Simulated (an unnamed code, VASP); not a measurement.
# ScAl3F: VASP beside the unnamed code

```
Sc Al F
1.0
     3.97251    0.00000    0.00000
     0.00000    3.97251    0.00000
     0.00000    0.00000    3.99058
Sc Al F
1 3 1
Cartesian
  1.9863 1.9863 1.9235
  1.9863 1.9863 0.0638
  1.9863 0.0000 2.0551
  0.0000 1.9863 2.0551
  0.0000 0.0000 0.0000
```

Change from the starting cell: species swapped into the BaTiO3 type (P4mm, No. 99).

Alike in both runs: task relaxation of cell and atoms; functional PBE; k mesh 4 × 4 × 4; occupations gaussian, width 0.1 eV; no spin polarisation.

```csv
,VASP,unnamed code
version,VASP 6.6.1,unnamed code
potentials or method,"VASP PAW PBE potentials, release 64 (Sc_sv, Al, F), cutoff 600 eV","scalar-relativistic, plane waves, PAW"
valence electrons in the cell,27,27
```

The unnamed code gave:

- gap on the k mesh at the Fermi level, each at its own relaxed structure (eV): none
- relaxed volume (Å³/atom): 24.62
- relaxed cell length with the largest relative difference (Å): 5.950

Question: Which values does VASP return?

Answer: gap on the k mesh at the Fermi level, each at its own relaxed structure (eV): none; relaxed volume (Å³/atom): 23.38; relaxed cell length with the largest relative difference (Å): 5.522.

A gap of «none» marks a metal or a gap that the smearing closes. One of these differences is far larger than is usual between the two programs; its cause wasn't traced.

The k mesh is coarse, so the values compare programs but aren't converged. Noted on VASP's run: the volume moved by over 15 %.

Run times:

|  | VASP | unnamed code |
| --- | --- | --- |
| wall time | not given | 94 s |
| run on | 1 core | 1 thread |
| processor | Intel Xeon 8259CL | Intel Xeon at 2.7 GHz |
| launch command | `mpirun -np 1 vasp_std > vasp.out` | `dft run input.yaml --threads 1 --pin off --max-ram 2560MiB --backend cpu --events-out ev --progress --plain --runs-dir out` |

Each time is that of a single run on a shared host, so it is rough. The unnamed code's time covers its whole relaxation, of 22 steps. The unnamed code was a development build. These times show the scale of the cost.
